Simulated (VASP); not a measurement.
A run of VASP 6.6.1:

File INCAR:

```
SYSTEM = Na3Cl
PREC = Accurate
ENCUT = 520
EDIFF = 1E-6
ISMEAR = 0
SIGMA = 0.1
LREAL = .FALSE.
LASPH = .TRUE.
NELM = 100
ALGO = Normal
ISIF = 2
LWAVE = .FALSE.
LCHARG = .FALSE.
GGA = PS
NBANDS = 22
```

Contents of KPOINTS:

```
Automatic mesh
0
G
  10 10 4
  0 0 0
```

POSCAR

```
Na3Cl
1.0
    3.5600494633      0.0000000000      0.0573515490
    0.0000000000      3.6569369737      0.0000000000
    0.1560605780      0.0000000000      9.2499808386
Na Cl
3 1
Direct
    0.0097765745      0.0000000000      0.5070752788
    0.4665960461      0.5000000000      0.8142238944
    0.5019284621      0.5000000000      0.1801358488
    0.0216989173      0.0000000000     -0.0014350221
```

Potentials or basis: VASP PAW PBE potentials, release 64 (Na_pv, Cl).

Launch:

```bash
$ cat potpaw_PBE.64/Na_pv/POTCAR potpaw_PBE.64/Cl/POTCAR > POTCAR
$ mpirun -np 1 vasp_std > vasp.out
```

Hardware: 1 thread of AMD EPYC 9R45 96-Core Processor (Zen 5) (shared host).

Estimate the wall time of this run.

Wall time 2.2 min on 1 thread of AMD EPYC 9R45 96-Core Processor (Zen 5) (shared host), peak memory 0.37 GiB. Counts: scf iterations 12, k points 132.
